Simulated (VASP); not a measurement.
# ZrO2 in VASP: notebook, part 2 of 2

VASP 6.6.1. Earlier steps stand in the parts before.

**3. Single point, PBEsol**

File INCAR:

```
PREC = Accurate
ENCUT = 520
EDIFF = 1E-6
ISMEAR = 0
SIGMA = 0.02
LREAL = Auto
LASPH = T
NELM = 60
ALGO = Normal
ISIF = 2
LWAVE = F
LCHARG = F
GGA = PS
NBANDS = 73
```

File KPOINTS:

```
regular mesh
0
Gamma
  3 4 5
```

File POSCAR:

```
ZrO2
1.0
    7.3350220000     -0.2859940000      0.7565610000
   -0.1947040000      5.3249540000      0.0475070000
    0.8267450000      0.0110190000      5.0733460000
Zr O
5 10
Direct
    0.9775966333      0.4602803348      0.3971602464
    0.1999769310      0.9811635604      0.4372218007
    0.5827726657      0.5197655275      0.2423973762
    0.3158700197      0.5327058497      0.8479070388
    0.6617943547      0.0162455859      0.6499234588
    0.1641294919      0.7421524574      0.1554918886
    0.5360539173      0.7670142715      0.9610623618
    0.7818722079      0.7177193724      0.3917421924
    0.7472219158      0.2494954001      0.3076888116
    0.4363795446      0.8110246314      0.5171743279
    0.1674587618      0.2595714250      0.1311032025
    0.0865121872      0.6479654492      0.6768025641
    0.5528675139      0.3082876850      0.8970068297
    0.9479816557      0.1242951430      0.6330466372
    0.3662584787      0.3048420350      0.5043979980
```

Potentials or basis: VASP PAW PBE potentials, release 64 (Zr_sv, O).

On the command line:

```console
> cat potpaw_PBE.64/Zr_sv/POTCAR potpaw_PBE.64/O/POTCAR > POTCAR
> mpirun -np 1 vasp_std > vasp.out
```

OUTCAR:

```text
PREC = Accurate
   ENCUT = 520
   EDIFF = 1E-6
   ISMEAR = 0
   LREAL = Auto
   LASPH = T
   NELM = 60
   ISIF = 2
   GGA = PS

 ion  position               nearest neighbor table
   1  0.978  0.460  0.397-  12 2.05  11 2.05   8 2.07   6 2.12   9 2.12  14 2.12   2 3.15   2 3.17
                             5 3.21   4 3.24   3 3.25   4 3.83
   2  0.200  0.981  0.437-   6 1.99  14 2.07  15 2.12  12 2.14  10 2.15  11 2.23   1 3.15   1 3.17
                             4 3.48   4 3.80   3 3.81   3 3.82   4 3.83   5 3.83   5 3.85
   3  0.583  0.520  0.242-   9 2.03   8 2.06   7 2.06  15 2.07  13 2.16  10 2.25   4 3.18   4 3.22
                             1 3.25   5 3.49   5 3.57   2 3.81   2 3.82
   4  0.316  0.533  0.848-   6 2.07  11 2.08  15 2.12   7 2.18  10 2.21  12 2.22  13 2.26   3 3.18
                             3 3.22   1 3.24   5 3.44   2 3.48   2 3.80   1 3.83   2 3.83   5 3.85
   5  0.662  0.016  0.650-   7 2.05   9 2.08  13 2.09  14 2.13   8 2.17  10 2.18   1 3.21   4 3.44
                             3 3.49   3 3.57   2 3.83   4 3.85   2 3.85
   6  0.164  0.742  0.155-   2 1.99   4 2.07   1 2.12
   7  0.536  0.767  0.961-   5 2.05   3 2.06   4 2.18
   8  0.782  0.718  0.392-   3 2.06   1 2.07   5 2.17
   9  0.747  0.249  0.308-   3 2.03   5 2.08   1 2.12
  10  0.436  0.811  0.517-   2 2.15   5 2.18   4 2.21   3 2.25
  11  0.167  0.260  0.131-   1 2.05   4 2.08   2 2.23
  12  0.087  0.648  0.677-   1 2.05   2 2.14   4 2.22
  13  0.553  0.308  0.897-   5 2.09   3 2.16   4 2.26
  14  0.948  0.124  0.633-   2 2.07   1 2.12   5 2.13
  15  0.366  0.305  0.504-   3 2.07   4 2.12   2 2.12

  LATTYP: Found a triclinic cell.
 ALAT       =    14.3056638887
 B/A-ratio  =     1.2124769030
 C/A-ratio  =     0.8712027211
 COS(alpha) =     0.0021933333
 COS(beta)  =     0.6631242105
 COS(gamma) =     0.7473142915

  Lattice vectors:

 A1 = (  13.8432990000,  -0.5830070000,  -3.5602240000)
 A2 = (  15.3020850000,   4.7639850000,   6.6339750000)
 A3 = (   5.8762360000,  -5.6329860000,  -9.4376380000)

Analysis of symmetry for initial positions (statically):
=====================================================================
 Subroutine PRICEL returns:
 Original cell was already a primitive cell.

 Routine SETGRP: Setting up the symmetry group for a
 triclinic supercell.

 Subroutine GETGRP returns: Found  1 space group operations
 (whereof  1 operations were pure point group operations)
 out of a pool of  2 trial point group operations.

The static configuration has the point symmetry C_1 .

Analysis of symmetry for dynamics (positions and initial velocities):
=====================================================================
 Subroutine PRICEL returns:
 Original cell was already a primitive cell.

 Routine SETGRP: Setting up the symmetry group for a
 triclinic supercell.

 Subroutine GETGRP returns: Found  1 space group operations
 (whereof  1 operations were pure point group operations)
 out of a pool of  2 trial point group operations.

The dynamic configuration has the point symmetry C_1 .

[... 108 lines left out ...]
   total plane-waves  NPLWV =  89600
   dimension x,y,z NGX =    56 NGY =   40 NGZ =   40
   dimension x,y,z NGXF=   112 NGYF=   80 NGZF=   80
   ions per type =               5  10
   NGX,Y,Z   is equivalent  to a cutoff of  12.62, 12.48, 12.94 a.u.
   NGXF,Y,Z  is equivalent  to a cutoff of  25.23, 24.96, 25.87 a.u.
 SYSTEM =  unknown system
   PREC   = accura    normal or accurate (medium, high low for compatibility)
   ISTART =      0    job   : 0-new  1-cont  2-samecut
   ICHARG =      2    charge: 1-file 2-atom 10-const
   ISPIN  =      1    spin polarized calculation?
   LNONCOLLINEAR =      F non collinear calculations
   LSORBIT =      F    spin-orbit coupling
   LASPH  =      T    aspherical Exc in radial PAW
   ENCUT  =  520.0 eV  38.22 Ry    6.18 a.u.  13.72  9.91  9.56*2*pi/ulx,y,z
   NELM   =     60;   NELMIN=  2; NELMDL= -5     # of ELM steps
   EDIFF  = 0.1E-05   stopping-criterion for ELM
   LREAL  =      T    real-space projection
   EDIFFG = 0.1E-04   stopping-criterion for IOM
   NSW    =      0    number of steps for IOM
   IBRION =     -1    ionic relax: 0-MD 1-quasi-New 2-CG
   NFREE  =      0    steps in history (QN), initial steepest desc. (CG)
   ISIF   =      2    stress and relaxation
   ISYM   =      2    0-nonsym 1-usesym 2-fastsym
   POTIM  = 0.5000    time-step for ionic-motion
   TEBEG  =    0.0;   TEEND  =   0.0 temperature during run
   PSTRESS=    0.0 pullay stress
   NELECT =     120.0000    total number of electrons
   NUPDOWN=      -1.0000    fix difference up-down
   EMIN   =  10.00;   EMAX   =-10.00  energy-range for DOS
   EFERMI =   0.00;   METHOD = LEGACY
   ISMEAR =     0;   SIGMA  =   0.02  broadening in eV -4-tet -1-fermi 0-gaus
   EFERMI_NEDOS =   21; number of points for ismear=-14 and -15
   IALGO  =     38    algorithm
   IMIX   =      4    mixing-type and parameters
     AMIX     =   0.40;   BMIX     =  1.00
     AMIX_MAG =   1.60;   BMIX_MAG =  1.00
  volume/ion in A,a.u.               =      12.97        87.52
  Fermi-wavevector in a.u.,A,eV,Ry     =   1.393609  2.633540 26.424515  1.942147
  Thomas-Fermi vector in A             =   2.517239
   LORBIT       =      0    0 simple, 1 ext, 2 COOP (PROOUT), +10 PAW based schemes
   GGA     = PS    functional components
   LHFCALC =     F    Hartree Fock is set to
   AEXX    =    0.0000 exact exchange contribution
   IVDW    =     0    specifies the selected vdW correction
   LEPSILON=     F    determine dielectric tensor
   LRPA    =     F    only Hartree local field effects (RPA)
 non-spin polarized calculation
 Gauss-broadening in eV      SIGMA  =   0.02
  energy-cutoff  :      520.00
  volume of cell :      194.53
 maximum number of plane-waves:      5257
   NGX = 27   NGY = 19   NGZ = 19

 number of electron     120.0000011 magnetization

 Free energy of the ion-electron system (eV)
  ---------------------------------------------------
  ext. energy  EPLUGINS =         0.00000000
  ---------------------------------------------------
  free energy    TOTEN  =      -147.21621751 eV

  energy without entropy =     -147.21621751  energy(sigma->0) =     -147.21621751

 E-fermi :   4.9408     XC(G=0): -10.8860

 val. band max:        4.7642880032   @ k =   0.3333   0.0000   0.4000
 cond. band min:       7.8103277209   @ k =   0.3333   0.0000   0.4000
 fundamental gap:      3.0460397176
 Fermi energy:         4.9407854968

 k-point     1 :       0.0000    0.0000    0.0000
  band No.  band energies     occupation
      1     -42.9742      2.00000
      2     -42.9335      2.00000
      3     -42.9145      2.00000
      4     -42.7550      2.00000
      5     -42.4892      2.00000
      6     -21.7280      2.00000
[... 1789 lines left out ...]
     71      10.3908      0.00000
     72      10.5317      0.00000

 [... further k-points ...]

 [bands above 72 left out]

------------------------ aborting loop because EDIFF is reached ----------------------------------------

  FORCE on cell =-STRESS in cart. coord.  units (eV):
  Direction    XX          YY          ZZ          XY          YZ          ZX
  --------------------------------------------------------------------------------------
  -------------------------------------------------------------------------------------
  Total        0.5571773      0.8415632      0.5086951     -0.0727220     -0.0733404      0.0526367
  in kB        4.5890360      6.9313011      4.1897253     -0.5989545     -0.6040476      0.4335275
  external PRESSURE =       5.2366875 kB  Pullay stress =       0.0000000 kB

 VOLUME and BASIS-vectors are now :
 -----------------------------------------------------------------------------
  energy-cutoff  :      520.00
  volume of cell :      194.53
      direct lattice vectors                 reciprocal lattice vectors
     7.335022000 -0.285994000  0.756561000     0.138873492  0.005279836 -0.022642087
    -0.194704000  5.324954000  0.047507000     0.007501653  0.188083894 -0.001630965
     0.826745000  0.011019000  5.073346000    -0.020779708 -0.002548578  0.200500341

 POSITION                                       TOTAL-FORCE (eV/Angst)
 -----------------------------------------------------------------------------------
      7.40942      2.17576      2.77641        -0.011756      0.014654      0.015948
      1.63727      5.17228      2.41608         0.022764      0.006220     -0.038262
      4.37385      2.60373      1.69536        -0.022292      0.019174     -0.050999
      2.91420      2.75564      4.56601         0.000377     -0.006521      0.013237
      5.38843     -0.09560      3.79875        -0.005112     -0.009633      0.012244
      1.18795      3.90670      0.94830         0.007988     -0.005910     -0.009841
      4.57718      3.94160      5.31780        -0.037246      0.011218      0.034393
      5.91918      3.60253      2.61307         0.030552      0.023312      0.020105
      5.68669      1.11824      2.13818         0.000627     -0.024519     -0.034854
      3.47052      4.19957      2.99248         0.029252     -0.000602      0.011350
      1.28616      1.33576      0.80416         0.011170     -0.005540     -0.009835
      1.06795      3.43310      3.52989        -0.008473     -0.002347      0.038386
      4.73687      1.49339      4.98375         0.014730     -0.009201     -0.016132
      7.45263      0.39772      3.93478        -0.000142     -0.010097      0.025084
      3.04417      1.52408      2.85056        -0.032438     -0.000207     -0.010825
 -----------------------------------------------------------------------------------
    total drift:                               -0.000097      0.012431      0.004249

  FREE ENERGIE OF THE ION-ELECTRON SYSTEM (eV)
  ---------------------------------------------------
  free  energy   TOTEN  =      -147.2162175071 eV

  energy  without entropy=     -147.2162175071  energy(sigma->0) =     -147.21621751
```

Run time: 7.6 min. Hardware: 1 thread of Intel Xeon Platinum 8559C (Emerald Rapids), shared host; peak memory 0.45 GiB.

Results:

```yaml
Free_energy: -147.2162 eV
Pressure: 0.5 GPa
Largest_force: 0.059 eV/Å
Band_gap_on_the_k_mesh: 3.05 eV, direct
```

Forces in eV/Å, atoms in the order of the input:
```
Zr  -0.012  0.015  0.016
Zr   0.023  0.006 -0.038
Zr  -0.022  0.019 -0.051
Zr   0.000 -0.007  0.013
Zr  -0.005 -0.010  0.012
O    0.008 -0.006 -0.010
O   -0.037  0.011  0.034
O    0.031  0.023  0.020
O    0.001 -0.025 -0.035
O    0.029 -0.001  0.011
O    0.011 -0.006 -0.010
O   -0.008 -0.002  0.038
O    0.015 -0.009 -0.016
O    0.000 -0.010  0.025
O   -0.032  0.000 -0.011
```

Stress tensor (GPa, compression positive):
```
 0.46 -0.06  0.04
-0.06  0.69 -0.06
 0.04 -0.06  0.42
```

Levels at points of the mesh, in eV from the valence-band top:
| k point | band 56 | band 57 | band 58 | band 59 | band 60 | band 61 | band 62 | band 63 | band 64 | band 65 |
| --- | --- | --- | --- | --- | --- | --- | --- | --- | --- | --- |
| (0.00, 0.00, 0.00) | -0.83 | -0.71 | -0.50 | -0.32 | -0.01 | 3.41 | 3.76 | 3.86 | 4.02 | 4.44 |
| (0.00, 0.50, 0.00) | -1.04 | -0.93 | -0.74 | -0.66 | -0.45 | 3.44 | 3.90 | 4.05 | 4.22 | 4.41 |

Caveat: the PAW data sets were made with another functional, which shifts forces and pressure a little.
